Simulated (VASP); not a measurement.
Here is a VASP 6.6.1 calculation.

POSCAR

```
Sr2ReNiC6
1.0
    0.0000000000      5.5677110000      0.0000000000
    5.5677110000      0.0000000000      0.0000000000
    2.7838560000      2.7838560000     -3.9750220000
Re Ni C Sr
1 1 6 2
Direct
    0.5000000000      0.5000000000      0.0000000000
    0.0000000000      0.0000000000      0.0000000000
    0.2277000000      0.2861000000      0.0000000000
    0.2861000000      0.7723000000      0.0000000000
    0.7723000000      0.7139000000      0.0000000000
    0.7139000000      0.2277000000      0.0000000000
    0.2571000000      0.2571000000      0.4858000000
    0.7429000000      0.7429000000      0.5142000000
    0.7500000000      0.2500000000      0.5000000000
    0.2500000000      0.7500000000      0.5000000000
```

Contents of INCAR.step1:

```
PREC     = Accurate       # precision mode
ENCUT    = 520            # plane-wave cutoff, eV
ISMEAR   = -1             # smearing method
SIGMA    = 0.05           # smearing width, eV
LREAL    = F              # projectors in reciprocal space
LASPH    = T              # aspherical terms in the spheres
NELM     = 60             # most SCF steps
NBANDS   = 42             # bands
GGA      = PE             # functional
ALGO     = Normal         # electronic algorithm
EDIFF    = 1E-4           # SCF threshold, eV
LWAVE    = T              # write WAVECAR
LCHARG   = F              # write CHGCAR
```

INCAR.step2

```
PREC     = Accurate       # precision mode
ENCUT    = 520            # plane-wave cutoff, eV
EDIFF    = 1E-6           # SCF threshold, eV
ISMEAR   = -1             # smearing method
SIGMA    = 0.05           # smearing width, eV
LREAL    = F              # projectors in reciprocal space
LASPH    = T              # aspherical terms in the spheres
NELM     = 60             # most SCF steps
ALGO     = Normal         # electronic algorithm
ISIF     = 2              # what is computed and relaxed
LWAVE    = F              # write WAVECAR
LCHARG   = F              # write CHGCAR
METAGGA  = R2SCAN         # meta-GGA
LMIXTAU  = T            
NBANDS   = 42             # bands
ISTART   = 1
```

The input KPOINTS:

```
regular mesh
0
Gamma
  5 5 5
```

Potentials or basis: VASP PAW PBE potentials, release 64 (Re, Ni, C, Sr_sv).

Run with:

```console
$ cat potpaw_PBE.64/Re/POTCAR potpaw_PBE.64/Ni/POTCAR potpaw_PBE.64/C/POTCAR potpaw_PBE.64/Sr_sv/POTCAR > POTCAR
$ cp INCAR.step1 INCAR
$ mpirun -np 1 vasp_std > vasp.out
$ cp INCAR.step2 INCAR
$ mpirun -np 1 vasp_std > vasp.out
```

Q: Predict the pressure.

A: 15.4 GPa.

Q: Estimate the largest force.

A: 3.153 eV/Å.

Q: What does it give for the band gap on the k mesh?

A: Zero (an odd number of electrons rules out a gap without spin polarisation).

Forces in eV/Å, atoms in the order of the input:
```
Re   0.000  0.000  0.000
Ni   0.000  0.000  0.000
C   -2.439 -1.999  0.000
C    1.999 -2.439  0.000
C    2.439  1.999  0.000
C   -1.999  2.439  0.000
C    0.000  0.000 -3.143
C    0.000  0.000  3.143
Sr   0.000  0.000  0.000
Sr   0.000  0.000  0.000
```

Caveat: the cell stands under pressure; the PAW data sets were made with another functional, which shifts forces and pressure a little; spin-orbit coupling is left out, which moves the levels of the heavy elements; an odd number of electrons without spin polarisation forces a metal; a magnetic or distorted state may lie lower. Spin polarisation is off, so any magnetic state and its effect on volume and gap are missing.

Cost: the r2SCAN single point behind this (10 atoms in its input) took 8 min of wall time on one MPI rank of Intel Xeon Platinum 8488C (Sapphire Rapids). The host was shared, so the time is rough.
